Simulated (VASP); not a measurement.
# MgN2O in VASP: notebook

MgN2O is run at these levels: PBE+D3(BJ); tasks: single point.

Everything below comes from runs of VASP 6.6.1. Logs are shortened: lines on timing, memory, paths and dates and some standing lists are left out, and cuts for length are marked.

**1. The cell of the first run**

The cell holds a slab with vacuum, 4 atoms: a = 3.295 Å, b = 3.295 Å, c = 18.800 Å, α = 90.00°, β = 90.00°, γ = 120.00°.

**2. Single point, PBE+D3(BJ)**

The input, INCAR:

```
PREC = Accurate
ENCUT = 520
EDIFF = 1E-6
ISMEAR = 0
SIGMA = 0.05
LREAL = False
LASPH = True
NELM = 120
ALGO = Normal
ISIF = 2
LWAVE = False
LCHARG = False
LDIPOL = True
IDIPOL = 3
DIPOL = 0.5 0.5 0.310
GGA = PE
IVDW = 12
NBANDS = 17
GGA_COMPAT = False
NELMDL = -8
```

The input, KPOINTS:

```
Automatic mesh
0
Gamma
  9 9 1
```

The input, POSCAR:

```
MgN2O
1.0
    3.2945171183      0.0000000000      0.0000000000
   -1.6472585592      2.8531355176      0.0000000000
    0.0000000000      0.0000000000     18.8000000000
Mg O N
1 1 2
Direct
    0.3333333333      0.6666666667      0.2127659574
    0.6666666667      0.3333333333      0.2127659574
    0.3333333333      1.1666666667      0.3776595745
    0.3333333333      1.1666666667      0.4361702128
```

Potentials or basis: VASP PAW PBE potentials, release 64 (Mg, O, N).

The run is started by

```
> cat potpaw_PBE.64/Mg/POTCAR potpaw_PBE.64/O/POTCAR potpaw_PBE.64/N/POTCAR > POTCAR
> mpirun -np 1 vasp_std > vasp.out
```

OUTCAR:

```text
PREC = Accurate
   ENCUT = 520
   EDIFF = 1E-6
   ISMEAR = 0
   LREAL = False
   LASPH = True
   NELM = 120
   ISIF = 2
   GGA = PE
   IVDW = 12
   NELMDL = -8
 IVDW          = 12

 ion  position               nearest neighbor table
   1  0.333  0.667  0.213-   2 1.90   2 1.90   2 1.90
   2  0.667  0.333  0.213-   1 1.90   1 1.90   1 1.90
   3  0.333  0.167  0.378-   4 1.10
   4  0.333  0.167  0.436-   3 1.10

  LATTYP: Found a hexagonal cell.
 ALAT       =     3.2945171183
 C/A-ratio  =     5.7064508469

  Lattice vectors:

 A1 = (   3.2945171183,   0.0000000000,   0.0000000000)
 A2 = (  -1.6472585592,   2.8531355176,   0.0000000000)
 A3 = (   0.0000000000,   0.0000000000,  18.8000000000)

Analysis of symmetry for initial positions (statically):
=====================================================================
 Subroutine PRICEL returns:
 Original cell was already a primitive cell.

 Routine SETGRP: Setting up the symmetry group for a
 hexagonal supercell.

 Subroutine GETGRP returns: Found  2 space group operations
 (whereof  2 operations were pure point group operations)
 out of a pool of 24 trial point group operations.

The static configuration has the point symmetry C_1h.

Analysis of symmetry for dynamics (positions and initial velocities):
=====================================================================
 Subroutine PRICEL returns:
 Original cell was already a primitive cell.

 Routine SETGRP: Setting up the symmetry group for a
 hexagonal supercell.

 Subroutine GETGRP returns: Found  2 space group operations
 (whereof  2 operations were pure point group operations)
 out of a pool of 24 trial point group operations.

The dynamic configuration has the point symmetry C_1h.

 Subroutine INISYM returns: Found  2 space group operations
 (whereof  2 operations are pure point group operations),
 and found     1 'primitive' translations

----------------------------------------------------------------------------------------

                                     Primitive cell

  volume of cell :     176.7144

  direct lattice vectors                    reciprocal lattice vectors
     3.294517118  0.000000000  0.000000000     0.303534620  0.175245794  0.000000000
    -1.647258559  2.853135518  0.000000000     0.000000000  0.350491589  0.000000000
     0.000000000  0.000000000 18.800000000     0.000000000  0.000000000  0.053191489

  length of vectors
     3.294517118  3.294517118 18.800000000     0.350491589  0.350491589  0.053191489

  position of ions in fractional coordinates (direct lattice)
     0.333333333  0.666666667  0.212765957
[... 94 lines left out ...]
   EMIN   =  10.00;   EMAX   =-10.00  energy-range for DOS
   EFERMI =   0.00;   METHOD = LEGACY
   ISMEAR =     0;   SIGMA  =   0.05  broadening in eV -4-tet -1-fermi 0-gaus
   EFERMI_NEDOS =   21; number of points for ismear=-14 and -15
   IALGO  =     38    algorithm
   IMIX   =      4    mixing-type and parameters
     AMIX     =   0.40;   BMIX     =  1.00
     AMIX_MAG =   1.60;   BMIX_MAG =  1.00
  volume/ion in A,a.u.               =      44.18       298.13
  Fermi-wavevector in a.u.,A,eV,Ry     =   0.764554  1.444798  7.953194  0.584543
  Thomas-Fermi vector in A             =   1.864481
   LORBIT       =      0    0 simple, 1 ext, 2 COOP (PROOUT), +10 PAW based schemes
   GGA     = PE    functional components
   LHFCALC =     F    Hartree Fock is set to
   AEXX    =    0.0000 exact exchange contribution
   IVDW    =    12    specifies the selected vdW correction
   LEPSILON=     F    determine dielectric tensor
   LRPA    =     F    only Hartree local field effects (RPA)
 non-spin polarized calculation
 Gauss-broadening in eV      SIGMA  =   0.05
  energy-cutoff  :      520.00
  volume of cell :      176.71
 maximum number of plane-waves:      4788
 NGX is ok and might be reduce to    28
   NGX = 13   NGY = 13   NGZ = 69

 dipolmoment           0.000000      0.000000     -0.005431 electrons x Angstroem

 number of electron      18.0000001 magnetization

 dipolmoment           0.000000      0.000000      0.000491 electrons x Angstroem

 Free energy of the ion-electron system (eV)
  ---------------------------------------------------
  ext. energy  EPLUGINS =         0.00000000
  ---------------------------------------------------
  free energy    TOTEN  =       -27.50159675 eV

  energy without entropy =      -27.50159675  energy(sigma->0) =      -27.50159675

 E-fermi :  -3.4119     XC(G=0):  -3.4334

 val. band max:       -3.6823128671   @ k =   0.3333   0.3333   0.0000
 cond. band min:      -1.5465104495   @ k =   0.0000   0.4444   0.0000
 fundamental gap:      2.1358024176
 Fermi energy:        -3.4118724973

 k-point     1 :       0.0000    0.0000    0.0000
  band No.  band energies     occupation
      1     -27.1762      2.00000
      2     -19.0358      2.00000
      3     -12.4592      2.00000
      4      -9.7142      2.00000
      5      -9.7036      2.00000
      6      -9.3529      2.00000
[... 457 lines left out ...]
      4     -10.8518      2.00000
      5     -10.3386      2.00000
      6      -8.6106      2.00000
[... 9 lines left out ...]
     16       6.1671      0.00000
     17       6.5447      0.00000

 [... further k-points ...]

------------------------ aborting loop because EDIFF is reached ----------------------------------------

 vacuum level on the upper side and lower side of the slab       (xc-potential included)        -0.088        -0.090

 Edisp (eV)   -0.34126

 E8    (eV) :    -0.1191

  FORCE on cell =-STRESS in cart. coord.  units (eV):
  Direction    XX          YY          ZZ          XY          YZ          ZX
  --------------------------------------------------------------------------------------
  -------------------------------------------------------------------------------------
  Total       0.28668     0.23537     2.41046     0.04444    -0.07223    -0.12510
  in kB       2.59920     2.13393    21.85441     0.40293    -0.65485    -1.13424
  external pressure =        8.86 kB  Pullay stress =        0.00 kB

 VOLUME and BASIS-vectors are now :
 -----------------------------------------------------------------------------
  energy-cutoff  :      520.00
  volume of cell :      176.71
      direct lattice vectors                 reciprocal lattice vectors
     3.294517118  0.000000000  0.000000000     0.303534620  0.175245794  0.000000000
    -1.647258559  2.853135518  0.000000000     0.000000000  0.350491589  0.000000000
     0.000000000  0.000000000 18.800000000     0.000000000  0.000000000  0.053191489

 POSITION                                       TOTAL-FORCE (eV/Angst)
 -----------------------------------------------------------------------------------
     -0.00000      1.90209      4.00000        -0.003744     -0.002161     -0.027756
      1.64726      0.95105      4.00000         0.055770      0.032199     -0.035745
      0.82363      0.47552      7.10000        -0.084886     -0.049009     -2.052173
      0.82363      0.47552      8.20000         0.032859      0.018971      2.115675
 -----------------------------------------------------------------------------------
    total drift:                                0.000000      0.000000      0.000090

  FREE ENERGIE OF THE ION-ELECTRON SYSTEM (eV)
  ---------------------------------------------------
  free  energy   TOTEN  =       -27.8428586839 eV

  energy  without entropy=      -27.8428586839  energy(sigma->0) =      -27.84285868

 vacuum level on the upper side and lower side of the slab         1.816         1.806
```

OSZICAR:

```text
N       E                     dE             d eps       ncg     rms          rms(c)
DAV:   1     0.135543710052E+03    0.13554E+03   -0.67599E+03   858   0.788E+02
DAV:   2    -0.126901374222E+02   -0.14823E+03   -0.13844E+03  1219   0.189E+02
DAV:   3    -0.315397411924E+02   -0.18850E+02   -0.18745E+02  1037   0.797E+01
[... 19 lines left out ...]
DAV:  23    -0.275015890419E+02   -0.93733E-05   -0.39170E-07   771   0.302E-03    0.413E-04
DAV:  24    -0.275015935518E+02   -0.45098E-05   -0.69196E-08   756   0.156E-03    0.337E-04
DAV:  25    -0.275015953807E+02   -0.18290E-05   -0.26472E-08   743   0.783E-04    0.182E-04
DAV:  26    -0.275015966160E+02   -0.12352E-05   -0.16311E-08   754   0.594E-04    0.885E-05
DAV:  27    -0.275015967492E+02   -0.13328E-06   -0.31482E-09   926   0.259E-04
   1 F= -.27842859E+02 E0= -.27842859E+02  d E =-.137281E-15
```

stdout:

```text
POSCAR found type information on POSCAR MgO N
 POSCAR found :  3 types and       4 ions
 scaLAPACK will be used
 LDA part: xc-table for (Slater+PW92), standard interpolation
 POSCAR, INCAR and KPOINTS ok, starting setup
 FFT: planning ... GRIDC
 FFT: planning ... GRID_SOFT
 FFT: planning ... GRID
 WAVECAR not read
 entering main loop
```

It took 2.5 min on 1 thread of Intel Xeon 8481C, shared host; peak memory 0.37 GiB.

Results:

- Free energy: -27.8429 eV
- Largest force: 2.116 eV/Å
- Band gap on the k mesh: 2.14 eV (least direct gap 2.23 eV)
- Dispersion energy per atom: -0.085 eV

Forces on the atoms (eV/Å):
```
Mg  -0.004 -0.002 -0.028
O    0.056  0.032 -0.036
N   -0.085 -0.049 -2.052
N    0.033  0.019  2.116
```

Levels at points of the mesh, in eV from the valence-band top:
```
           k point  band 6  band 7  band 8  band 9  band 10  band 11  band 12  band 13
(0.00, 0.00, 0.00)   -5.67   -0.87   -0.33   -0.33     3.72     3.91     3.93     5.27
```

Caveat: the standard files for N, O and F lose accuracy on very short bonds.

**3. Single point, PBE+D3(BJ)**

The input, INCAR:

```
PREC     = Accurate       # precision mode
ENCUT    = 520            # plane-wave cutoff, eV
EDIFF    = 1E-6           # SCF threshold, eV
ISMEAR   = 0              # smearing method
SIGMA    = 0.05           # smearing width, eV
LREAL    = False          # projectors in reciprocal space
LASPH    = True           # aspherical terms in the spheres
NELM     = 120            # most SCF steps
ALGO     = Normal         # electronic algorithm
ISIF     = 2              # what is computed and relaxed
LWAVE    = False          # write WAVECAR
LCHARG   = False          # write CHGCAR
LDIPOL   = True         
IDIPOL   = 3            
DIPOL    = 0.5 0.5 0.310
GGA      = PE             # functional
IVDW     = 12             # dispersion correction
NBANDS   = 17             # bands
GGA_COMPAT= False        
NELMDL   = -8
```

The input, KPOINTS:

```
regular mesh
0
Gamma
  9 9 1
```

Edit POSCAR of step 2 so:

```diff
@@ -10,3 +10,3 @@
     0.6666666667      0.3333333333      0.2127659574
-    0.3333333333      1.1666666667      0.3776595745
-    0.3333333333      1.1666666667      0.4361702128
+    0.6666666667      0.8333333333      0.3776595745
+    0.6666666667      0.8333333333      0.4361702128
```

Potentials or basis: VASP PAW PBE potentials, release 64 (Mg, O, N).

The run is started by

```
> cat potpaw_PBE.64/Mg/POTCAR potpaw_PBE.64/O/POTCAR potpaw_PBE.64/N/POTCAR > POTCAR
> mpirun -np 1 vasp_std > vasp.out
```

Wall time 2.5 min (1 thread of Intel Xeon 8481C, shared host); peak memory 0.37 GiB.

It converged, with:

* Free energy: -27.8761 eV
* Largest force: 2.117 eV/Å
* Band gap on the k mesh: 2.15 eV (least direct gap 2.22 eV)
* Dispersion energy per atom: -0.085 eV

Forces in eV/Å, atoms in the order of the input:
```
Mg   0.022  0.013  0.037
O    0.000  0.000 -0.015
N   -0.038 -0.022 -2.116
N    0.016  0.009  2.094
```

Levels at points of the mesh, in eV from the valence-band top:
| k point | band 6 | band 7 | band 8 | band 9 | band 10 | band 11 | band 12 | band 13 |
| --- | --- | --- | --- | --- | --- | --- | --- | --- |
| (0.00, 0.00, 0.00) | -5.67 | -0.85 | -0.31 | -0.31 | 3.76 | 3.93 | 3.95 | 5.29 |

Caveat: the standard files for N, O and F lose accuracy on very short bonds.

**4. Single point, PBE+D3(BJ)**

The input, INCAR:

```
SYSTEM = MgN2O
  PREC = Accurate
  ENCUT = 520
  EDIFF = 1E-6
  ISMEAR = 0
  SIGMA = 0.05
  LREAL = .FALSE.
  LASPH = .TRUE.
  NELM = 120
  ALGO = Normal
  ISIF = 2
  LWAVE = .FALSE.
  LCHARG = .TRUE.
  LDIPOL = .TRUE.
  IDIPOL = 3
  DIPOL = 0.5 0.5 0.310
  GGA = PE
  IVDW = 12
  LELF = .TRUE.
  LVHAR = .TRUE.
  LVACPOTAV = .TRUE.
  NBANDS = 17
  GGA_COMPAT = .FALSE.
  NELMDL = -8
```

The input, KPOINTS:

```
regular mesh
0
G
  9 9 1
  0 0 0
```

Edit POSCAR of step 3 so:

```diff
@@ -10,3 +10,3 @@
     0.6666666667      0.3333333333      0.2127659574
-    0.6666666667      0.8333333333      0.3776595745
-    0.6666666667      0.8333333333      0.4361702128
+    0.5000000000      1.0000000000      0.3776595745
+    0.5000000000      1.0000000000      0.4361702128
```

The run is started by

```
> cat potpaw_PBE.64/Mg/POTCAR potpaw_PBE.64/O/POTCAR potpaw_PBE.64/N/POTCAR > POTCAR
> mpirun -np 1 vasp_std > vasp.out
```

It took 90 s on 1 thread of Intel Xeon 8481C, shared host; peak memory 0.37 GiB.

Results (log left out):

```
Free energy                : -27.8530 eV
Largest force              : 2.101 eV/Å
Band gap on the k mesh     : 2.11 eV (least direct gap 2.20 eV)
Dispersion energy per atom : -0.085 eV
```

Forces on the atoms (eV/Å):
```
Mg   0.000  0.021 -0.004
O    0.000  0.065 -0.037
N    0.000 -0.142 -2.060
N    0.000  0.057  2.101
```

Levels at points of the mesh, in eV from the valence-band top:
| k point | band 5 | band 6 | band 7 | band 8 | band 9 | band 10 | band 11 | band 12 | band 13 | band 14 |
| --- | --- | --- | --- | --- | --- | --- | --- | --- | --- | --- |
| (0.00, 0.00, 0.00) | -6.08 | -5.74 | -0.87 | -0.33 | -0.33 | 3.72 | 3.86 | 3.87 | 5.23 | 5.66 |

Caveat: the standard files for N, O and F lose accuracy on very short bonds.

**5. Overview**

```csv
cell,gap on the mesh (eV),largest force (eV/Å)
"as given, atomic positions A",2.14,2.12
"as given, atomic positions B",2.15,2.12
"as given, atomic positions C",2.11,2.10
```

Alike in all rows: task single point; level PBE+D3(BJ); potentials or basis VASP PAW PBE potentials, release 64 (Mg, O, N); no spin polarisation; k mesh 9 × 9 × 1; cutoff (eV) 520; smearing gaussian 0.05 eV.

Caveats: the standard files for N, O and F lose accuracy on very short bonds.

Absolute energies hang on the potentials; compare differences alone.
